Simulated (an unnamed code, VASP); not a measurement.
## Al3GaN4 in VASP and in the unnamed code

```
CELL_PARAMETERS angstrom
4.26920 0.00000 0.00000
0.00000 4.26920 0.00000
0.00000 0.00000 4.26920
ATOMIC_POSITIONS crystal
Al 0.50000 0.50000 0.00000
Al 0.50000 0.00000 0.50000
Al 0.00000 0.50000 0.50000
Ga 0.00000 0.00000 0.00000
N 0.74432 0.74432 0.25568
N 0.74432 0.25568 0.74432
N 0.25568 0.74432 0.74432
N 0.25568 0.25568 0.25568
```

Change from the starting cell: equal strain along all axes, cell held, atoms relaxed: -3.0 %.

Alike in both runs: functional r2SCAN; k mesh 6 × 6 × 6; occupations gaussian, width 0.02 eV; no spin polarisation.

The unnamed code relaxed the structure, and its values are those at the end. VASP's run is a single point on that final structure, the one shown.

```csv
,VASP,unnamed code
version,VASP 6.6.1,unnamed code
potentials or method,"VASP PAW PBE potentials, release 64 (Al, Ga_d, N)","scalar-relativistic, plane waves, PAW"
plane-wave cutoff (eV),520,500
valence electrons in the cell,42,42
```

VASP gave:

- gap on the k mesh at the Fermi level (eV): 4.08
- least direct gap on the mesh (eV): 4.09
- pressure (GPa): 22.8
- rms of the force components (eV/Å): 0.034

Question: What did the unnamed code give for the same quantities?

Answer: gap on the k mesh at the Fermi level (eV): 4.09; least direct gap on the mesh (eV): 4.10; pressure (GPa): 22.6; rms of the force components (eV/Å): 0.000.

VASP's potentials were made for PBE, not for r2SCAN. The functional is the same, so the differences come from potentials, cutoffs and numerics. The unnamed code's warnings: stress scf threshold loose.

Time and hardware:

|  | VASP | unnamed code |
| --- | --- | --- |
| wall time | not given | 13 s |
| run on | 1 core | 2 threads |
| processor | Intel Xeon Platinum 8259CL (Skylake/Cascade Lake) | Intel Xeon Platinum 8488C (Sapphire Rapids) |
| launch command | `mpirun -np 1 vasp_std > vasp.out` | `dft run input.yaml --threads 2 --pin off --max-ram 5120MiB --backend cpu --events-out ev --progress --plain --runs-dir out` |

Each time is that of a single run on a host shared with other jobs, which can slow it. The unnamed code's time covers its whole relaxation, of 3 steps. The unnamed code was a development build. These times show the scale of the cost.
